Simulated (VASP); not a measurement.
# Rb (P6_3/mmc) in VASP: a series of runs, part 2 of 2

VASP 6.6.1. The steps go on from the part before.

### Step 3. Single point, PBEsol

This run uses another cell than the first one, of 26.48 Å³/atom.

The input, INCAR:

```
SYSTEM = Rb
PREC = Accurate
ENCUT = 520
EDIFF = 1E-6
ISMEAR = 0
SIGMA = 0.1
LREAL = .False.
LASPH = .True.
NELM = 100
ALGO = Fast
ISIF = 2
LWAVE = .False.
LCHARG = .False.
GGA = PS
NBANDS = 26
```

The input, KPOINTS:

```
Automatic mesh
0
Gamma
  12 12 4
  0 0 0
```

The input, POSCAR:

```
Rb
1.0
    3.3373585374      0.0000000000      0.0000000000
   -1.6686792687      2.8902372749      0.0000000000
    0.0000000000      0.0000000000     10.9802577728
Rb
4
Direct
    0.0000000000      0.0000000000      0.0000000000
    0.3333333333      0.6666666667      0.7500000000
    0.0000000000      0.0000000000      0.5000000000
    0.6666666667      0.3333333333      0.2500000000
```

Potentials or basis: VASP PAW PBE potentials, release 64 (Rb_sv).

On the command line:

```
cat potpaw_PBE.64/Rb_sv/POTCAR > POTCAR
mpirun -np 1 vasp_std > vasp.out
```

OUTCAR:

```text
SYSTEM = Rb
   PREC = Accurate
   ENCUT = 520
   EDIFF = 1E-6
   ISMEAR = 0
   LREAL = .False.
   LASPH = .True.
   NELM = 100
   ISIF = 2
   GGA = PS

 ion  position               nearest neighbor table
   1  0.000  0.000  0.000-   2 3.35   4 3.35   2 3.35   4 3.35   4 3.35   2 3.35   4 4.73   2 4.73
                             2 4.73   4 4.73   2 4.73   4 4.73   3 5.49   3 5.49   2 5.79   4 5.79
   2  0.333  0.667  0.750-   1 3.35   3 3.35   1 3.35   3 3.35   1 3.35   3 3.35   1 4.73   3 4.73
                             1 4.73   3 4.73   1 4.73   3 4.73   1 5.79   3 5.79   1 5.79   3 5.79
   3  0.000  0.000  0.500-   2 3.35   4 3.35   2 3.35   4 3.35   4 3.35   2 3.35   4 4.73   2 4.73
                             2 4.73   4 4.73   2 4.73   4 4.73   1 5.49   1 5.49   2 5.79   4 5.79
   4  0.667  0.333  0.250-   1 3.35   3 3.35   1 3.35   3 3.35   1 3.35   3 3.35   1 4.73   3 4.73
                             1 4.73   3 4.73   1 4.73   3 4.73   1 5.79   3 5.79   1 5.79   3 5.79

  LATTYP: Found a hexagonal cell.
 ALAT       =     3.3373585374
 C/A-ratio  =     3.2901043294

  Lattice vectors:

 A1 = (   3.3373585374,   0.0000000000,   0.0000000000)
 A2 = (  -1.6686792687,   2.8902372749,   0.0000000000)
 A3 = (   0.0000000000,   0.0000000000,  10.9802577728)

Analysis of symmetry for initial positions (statically):
=====================================================================
 Subroutine PRICEL returns:
 Original cell was already a primitive cell.

 Routine SETGRP: Setting up the symmetry group for a
 hexagonal supercell.

 Subroutine GETGRP returns: Found 24 space group operations
 (whereof 12 operations were pure point group operations)
 out of a pool of 24 trial point group operations.

The static configuration has the point symmetry D_3d.
 The point group associated with its full space group is D_6h.

Analysis of symmetry for dynamics (positions and initial velocities):
=====================================================================
 Subroutine PRICEL returns:
 Original cell was already a primitive cell.

 Routine SETGRP: Setting up the symmetry group for a
 hexagonal supercell.

 Subroutine GETGRP returns: Found 24 space group operations
 (whereof 12 operations were pure point group operations)
 out of a pool of 24 trial point group operations.

The dynamic configuration has the point symmetry D_3d.
 The point group associated with its full space group is D_6h.

 Subroutine INISYM returns: Found 24 space group operations
 (whereof 12 operations are pure point group operations),
 and found     1 'primitive' translations

----------------------------------------------------------------------------------------

                                     Primitive cell

  volume of cell :     105.9129

  direct lattice vectors                    reciprocal lattice vectors
     3.337358537  0.000000000  0.000000000     0.299638169  0.172996177  0.000000000
    -1.668679269  2.890237275  0.000000000     0.000000000  0.345992355  0.000000000
     0.000000000  0.000000000 10.980257773     0.000000000  0.000000000  0.091072543

  length of vectors
     3.337358537  3.337358537 10.980257773     0.345992355  0.345992355  0.091072543

  position of ions in fractional coordinates (direct lattice)
     0.000000000  0.000000000  0.000000000
     0.333333333  0.666666667  0.750000000
     0.000000000  0.000000000  0.500000000
     0.666666667  0.333333333  0.250000000

  ion indices of the primitive-cell ions
[... 26 lines left out ...]

 Subroutine IBZKPT returns following result:
 ===========================================

 Found     57 irreducible k-points:

 Following reciprocal coordinates:
            Coordinates               Weight
  0.000000  0.000000  0.000000      1.000000
  0.083333  0.000000  0.000000      6.000000
  0.166667  0.000000  0.000000      6.000000
  0.250000  0.000000  0.000000      6.000000
  0.333333  0.000000  0.000000      6.000000
  0.416667  0.000000  0.000000      6.000000
[... 16 lines left out ...]
  0.250000  0.000000  0.250000     12.000000
  0.333333  0.000000  0.250000     12.000000
 [... further k-points ...]
   k-points           NKPTS =     57   k-points in BZ     NKDIM =     57   number of bands    NBANDS=     26
   number of dos      NEDOS =    301   number of ions     NIONS =      4
   total plane-waves  NPLWV =  65856
   dimension x,y,z NGX =    28 NGY =   28 NGZ =   84
   dimension x,y,z NGXF=    56 NGYF=   56 NGZF=  168
   ions per type =               4
   NGX,Y,Z   is equivalent  to a cutoff of  13.95, 13.95, 12.72 a.u.
   NGXF,Y,Z  is equivalent  to a cutoff of  27.90, 27.90, 25.44 a.u.
 SYSTEM =  Rb
   PREC   = accura    normal or accurate (medium, high low for compatibility)
   ISTART =      0    job   : 0-new  1-cont  2-samecut
   ICHARG =      2    charge: 1-file 2-atom 10-const
   ISPIN  =      1    spin polarized calculation?
   LNONCOLLINEAR =      F non collinear calculations
   LSORBIT =      F    spin-orbit coupling
   LASPH  =      T    aspherical Exc in radial PAW
   ENCUT  =  520.0 eV  38.22 Ry    6.18 a.u.   6.21  6.21 20.42*2*pi/ulx,y,z
   NELM   =    100;   NELMIN=  2; NELMDL= -5     # of ELM steps
   EDIFF  = 0.1E-05   stopping-criterion for ELM
   LREAL  =      F    real-space projection
[... 7 lines left out ...]
   TEBEG  =    0.0;   TEEND  =   0.0 temperature during run
   PSTRESS=    0.0 pullay stress
   NELECT =      36.0000    total number of electrons
   NUPDOWN=      -1.0000    fix difference up-down
   EMIN   =  10.00;   EMAX   =-10.00  energy-range for DOS
   EFERMI =   0.00;   METHOD = LEGACY
   ISMEAR =     0;   SIGMA  =   0.10  broadening in eV -4-tet -1-fermi 0-gaus
   EFERMI_NEDOS =   21; number of points for ismear=-14 and -15
   IALGO  =     68    algorithm
   IMIX   =      4    mixing-type and parameters
     AMIX     =   0.40;   BMIX     =  1.00
     AMIX_MAG =   1.60;   BMIX_MAG =  1.00
  volume/ion in A,a.u.               =      26.48       178.68
  Fermi-wavevector in a.u.,A,eV,Ry     =   1.142508  2.159028 17.760028  1.305325
  Thomas-Fermi vector in A             =   2.279206
   LORBIT       =      0    0 simple, 1 ext, 2 COOP (PROOUT), +10 PAW based schemes
   GGA     = PS    functional components
   LHFCALC =     F    Hartree Fock is set to
   AEXX    =    0.0000 exact exchange contribution
   IVDW    =     0    specifies the selected vdW correction
   LEPSILON=     F    determine dielectric tensor
   LRPA    =     F    only Hartree local field effects (RPA)
 non-spin polarized calculation
 RMM-DIIS sequential band-by-band and
 Gauss-broadening in eV      SIGMA  =   0.10
  energy-cutoff  :      520.00
  volume of cell :      105.91
 maximum number of plane-waves:      2884
 NGX is ok and might be reduce to    28

 number of electron      36.0000000 magnetization

 Free energy of the ion-electron system (eV)
  ---------------------------------------------------
  ext. energy  EPLUGINS =         0.00000000
  ---------------------------------------------------
  free energy    TOTEN  =         3.11602078 eV

  energy without entropy =        3.14391346  energy(sigma->0) =        3.12996712

 E-fermi :   4.9886     XC(G=0):  -9.7689

 val. band max:        4.9793155424   @ k =   0.2500   0.0000   0.0000
 cond. band min:       4.9893055664   @ k =   0.5000   0.0000   0.2500
 fundamental gap:      0.0099900240
 Fermi energy:         4.9885717798

 k-point     1 :       0.0000    0.0000    0.0000
  band No.  band energies     occupation
      1     -24.8547      2.00000
      2     -24.6203      2.00000
      3     -24.5586      2.00000
      4     -24.3015      2.00000
      5     -10.2920      2.00000
      6      -9.0008      2.00000
[... 685 lines left out ...]
     25       8.4516      0.00000
     26       8.9763      0.00000

 [... further k-points ...]

------------------------ aborting loop because EDIFF is reached ----------------------------------------

  FORCE on cell =-STRESS in cart. coord.  units (eV):
  Direction    XX          YY          ZZ          XY          YZ          ZX
  --------------------------------------------------------------------------------------
  -------------------------------------------------------------------------------------
  Total       13.3627699     13.3627699     13.3682622      0.0000000      0.0000000      0.0000000
  in kB      202.1427512    202.1427512    202.2258349      0.0000000      0.0000000      0.0000000
  external PRESSURE =     202.1704458 kB  Pullay stress =       0.0000000 kB

 VOLUME and BASIS-vectors are now :
 -----------------------------------------------------------------------------
  energy-cutoff  :      520.00
  volume of cell :      105.91
      direct lattice vectors                 reciprocal lattice vectors
     3.337358537  0.000000000  0.000000000     0.299638169  0.172996177  0.000000000
    -1.668679269  2.890237275  0.000000000     0.000000000  0.345992355  0.000000000
     0.000000000  0.000000000 10.980257773     0.000000000  0.000000000  0.091072543

 POSITION                                       TOTAL-FORCE (eV/Angst)
 -----------------------------------------------------------------------------------
      0.00000      0.00000      0.00000        -0.000000      0.000000      0.000000
     -0.00000      1.92682      8.23519         0.000000     -0.000000      0.000000
      0.00000      0.00000      5.49013        -0.000000      0.000000      0.000000
      1.66868      0.96341      2.74506        -0.000000      0.000000     -0.000000
 -----------------------------------------------------------------------------------
    total drift:                               -0.000000      0.000000      0.000000

  FREE ENERGIE OF THE ION-ELECTRON SYSTEM (eV)
  ---------------------------------------------------
  free  energy   TOTEN  =         3.1160207788 eV

  energy  without entropy=        3.1439134569  energy(sigma->0) =        3.12996712
```

Wall time 4.5 min (1 thread of AMD EPYC 7R43 (Zen 3), shared host); peak memory 0.27 GiB.

What came out:

- Free energy: 3.1160 eV
- Pressure: 20.2 GPa
- Band gap on the k mesh: zero (bands 18 and 19 overlap by 1.22 eV)

Levels at points of the mesh, in eV from the Fermi level:
| k point | band 14 | band 15 | band 16 | band 17 | band 18 | band 19 | band 20 | band 21 | band 22 | band 23 |
| --- | --- | --- | --- | --- | --- | --- | --- | --- | --- | --- |
| (0.00, 0.00, 0.00) | -12.32 | -12.30 | -12.30 | -2.71 | -0.85 | -0.80 | -0.59 | 2.89 | 2.96 | 3.77 |
| (0.50, 0.00, 0.00) | -12.96 | -12.77 | -12.65 | -1.26 | -1.01 | -0.33 | 0.18 | 0.99 | 1.30 | 1.35 |
| (0.00, 0.00, 0.50) | -12.35 | -12.35 | -12.35 | -2.03 | -2.03 | -0.51 | -0.51 | 3.45 | 3.45 | 3.75 |
| (0.50, 0.00, 0.50) | -12.97 | -12.76 | -12.76 | -0.84 | -0.84 | -0.22 | -0.22 | 0.35 | 0.35 | 2.80 |

Caveat: the cell stands under pressure; the PAW data sets were made with another functional, which shifts forces and pressure a little.

### Step 4. Single point, PBEsol

This run uses another cell than the first one, of 18.41 Å³/atom.

The input, INCAR:

```
PREC = Accurate
ENCUT = 520
EDIFF = 1E-7
ISMEAR = 0
SIGMA = 0.1
LREAL = False
LASPH = True
NELM = 80
ALGO = Fast
ISIF = 2
LWAVE = False
LCHARG = True
GGA = PS
LELF = True
LVHAR = True
NBANDS = 26
```

The input, KPOINTS:

```
Automatic mesh
0
Gamma
  12 12 4
```

The input, POSCAR:

```
Rb
1.0
    2.9648815634      0.0000000000      0.0000000000
   -1.4824407817      2.5676627532      0.0000000000
    0.0000000000      0.0000000000      9.6736382624
Rb
4
Direct
    0.0000000000      0.0000000000      0.0000000000
    0.3333333333      0.6666666667      0.7500000000
    0.0000000000      0.0000000000      0.5000000000
    0.6666666667      0.3333333333      0.2500000000
```

On the command line:

```
cat potpaw_PBE.64/Rb_sv/POTCAR > POTCAR
mpirun -np 1 vasp_std > vasp.out
```

Run time: 4.1 min. Hardware: 1 thread of AMD EPYC 7R43 (Zen 3), shared host; peak memory 0.19 GiB.

The run converged. Its results:

* Free energy: 8.6710 eV
* Pressure: 41.4 GPa
* Band gap on the k mesh: zero (bands 18 and 19 overlap by 1.85 eV)

Stress tensor (GPa, compression positive):
```
41.38  0.00  0.00
 0.00 41.38  0.00
 0.00  0.00 41.50
```

Levels at points of the mesh, in eV from the Fermi level:
```tsv
k point	band 15	band 16	band 17	band 18	band 19	band 20	band 21	band 22
(0.00, 0.00, 0.00)	-11.66	-11.63	-1.00	-0.78	0.27	0.30	3.63	3.63
(0.50, 0.00, 0.00)	-12.61	-12.37	-2.38	-2.09	-1.07	-0.40	0.28	1.47
(0.00, 0.00, 0.50)	-11.78	-11.78	-0.46	-0.46	-0.06	-0.06	3.61	3.61
(0.50, 0.00, 0.50)	-12.62	-12.62	-1.82	-1.82	-0.83	-0.83	0.00	0.00
```

Caveat: the cell stands under pressure; the PAW data sets were made with another functional, which shifts forces and pressure a little.

### Step 5. Single point, PBEsol

This run uses another cell than the first one, of 36.75 Å³/atom.

The input, INCAR:

```
SYSTEM = Rb
  PREC = Accurate
  ENCUT = 520
  EDIFF = 1E-6
  ISMEAR = 0
  SIGMA = 0.1
  LREAL = .FALSE.
  LASPH = .TRUE.
  NELM = 100
  ALGO = Fast
  ISIF = 2
  LWAVE = .FALSE.
  LCHARG = .TRUE.
  GGA = PS
  LELF = .TRUE.
  LVHAR = .TRUE.
  NBANDS = 26
```

The input, KPOINTS:

```
regular mesh
0
G
  12 12 4
  0 0 0
```

The input, POSCAR:

```
Rb
1.0
    3.7255252803      0.0000000000      0.0000000000
   -1.8627626401      3.2263995352      0.0000000000
    0.0000000000      0.0000000000     12.2297984473
Rb
4
Direct
    0.0000000000      0.0000000000      0.0000000000
    0.3333333333      0.6666666667      0.7500000000
    0.0000000000      0.0000000000      0.5000000000
    0.6666666667      0.3333333333      0.2500000000
```

On the command line:

```
cat potpaw_PBE.64/Rb_sv/POTCAR > POTCAR
mpirun -np 1 vasp_std > vasp.out
```

It took 5.3 min on 1 thread of AMD EPYC 7R43 (Zen 3), shared host; peak memory 0.31 GiB.

It converged, with:

```yaml
Free_energy: -0.6027 eV
Pressure: 10.0 GPa
Band_gap_on_the_k_mesh: zero (bands 18 and 19 overlap by 2.26 eV)
```

Levels at points of the mesh, in eV from the Fermi level:
| k point | band 15 | band 16 | band 17 | band 18 | band 19 | band 20 | band 21 | band 22 |
| --- | --- | --- | --- | --- | --- | --- | --- | --- |
| (0.00, 0.00, 0.00) | -12.54 | -12.54 | -3.04 | -1.52 | -1.52 | -0.37 | 2.50 | 2.58 |
| (0.50, 0.00, 0.00) | -12.75 | -12.71 | -0.52 | -0.44 | 0.13 | 0.39 | 1.24 | 1.26 |
| (0.00, 0.00, 0.50) | -12.56 | -12.56 | -2.59 | -2.59 | -0.61 | -0.61 | 2.33 | 2.33 |
| (0.50, 0.00, 0.50) | -12.75 | -12.75 | -0.22 | -0.22 | -0.07 | -0.07 | 0.95 | 0.95 |

Caveat: the cell stands under pressure; the PAW data sets were made with another functional, which shifts forces and pressure a little.

### Step 6. Single point, PBEsol

This run uses another cell than the first one, of 47.50 Å³/atom.

The input, INCAR:

```
PREC = Accurate
ENCUT = 520
EDIFF = 1E-6
ISMEAR = 0
SIGMA = 0.1
LREAL = False
LASPH = True
NELM = 100
ALGO = Fast
ISIF = 2
LWAVE = False
LCHARG = False
GGA = PS
NBANDS = 26
```

The input, KPOINTS:

```
regular mesh
0
Gamma
  12 12 4
```

The input, POSCAR:

```
Rb
1.0
    4.0733972747      0.0000000000      0.0000000000
   -2.0366986374      3.5276655196      0.0000000000
    0.0000000000      0.0000000000     13.2225437779
Rb
4
Direct
    0.0000000000      0.0000000000      0.0000000000
    0.3333333333      0.6666666667      0.7500000000
    0.0000000000      0.0000000000      0.5000000000
    0.6666666667      0.3333333333      0.2500000000
```

Potentials or basis: VASP PAW PBE potentials, release 64 (Rb_sv).

On the command line:

```
cat potpaw_PBE.64/Rb_sv/POTCAR > POTCAR
mpirun -np 1 vasp_std > vasp.out
```

Run time: 6.4 min. Hardware: 1 thread of AMD EPYC 7R43 (Zen 3), shared host; peak memory 0.37 GiB.

It converged, with:

```yaml
Free_energy: -2.5282 eV
Pressure: 5.0 GPa
Band_gap_on_the_k_mesh: zero (bands 18 and 19 overlap by 2.65 eV)
```

Levels at points of the mesh, in eV from the Fermi level:
| k point | band 16 | band 17 | band 18 | band 19 | band 20 | band 21 |
| --- | --- | --- | --- | --- | --- | --- |
| (0.00, 0.00, 0.00) | -12.62 | -2.87 | -1.66 | -1.65 | -0.17 | 1.63 |
| (0.50, 0.00, 0.00) | -12.71 | -0.16 | -0.09 | 0.28 | 0.36 | 1.18 |
| (0.00, 0.00, 0.50) | -12.64 | -2.53 | -2.53 | -0.65 | -0.65 | 1.87 |
| (0.50, 0.00, 0.50) | -12.73 | 0.01 | 0.01 | 0.14 | 0.14 | 1.26 |

Caveat: the cell stands under pressure; the PAW data sets were made with another functional, which shifts forces and pressure a little.

### Step 7. The runs side by side

| task | cell | cutoff (eV) | gap on the mesh (eV) | pressure (GPa) |
| --- | --- | --- | --- | --- |
| relaxation of cell and atoms | relaxed from a = 4.969, b = 4.969, c = 16.202 Å, angles 90.0, 90.0, 120.0°, 4 atoms | 600 | none | 0.0 |
| single point | a = 3.337, b = 3.337, c = 10.980 Å, angles 90.0, 90.0, 120.0°, 4 atoms | 520 | none | 20.2 |
| single point | a = 2.965, b = 2.965, c = 9.674 Å, angles 90.0, 90.0, 120.0°, 4 atoms | 520 | none | 41.4 |
| single point | a = 3.726, b = 3.726, c = 12.230 Å, angles 90.0, 90.0, 120.0°, 4 atoms | 520 | none | 10.0 |
| single point | a = 4.073, b = 4.073, c = 13.223 Å, angles 90.0, 90.0, 120.0°, 4 atoms | 520 | none | 5.0 |

Alike in all rows: level PBEsol; potentials or basis VASP PAW PBE potentials, release 64 (Rb_sv); no spin polarisation; k mesh 12 × 12 × 4; smearing gaussian 0.1 eV.

Caveats: the PAW data sets were made with another functional, which shifts forces and pressure a little; the cell stands under pressure (at least some runs).

Absolute energies hang on the potentials; compare differences alone.

The gap in the log of VASP goes by the Fermi energy; the results here count the filled bands.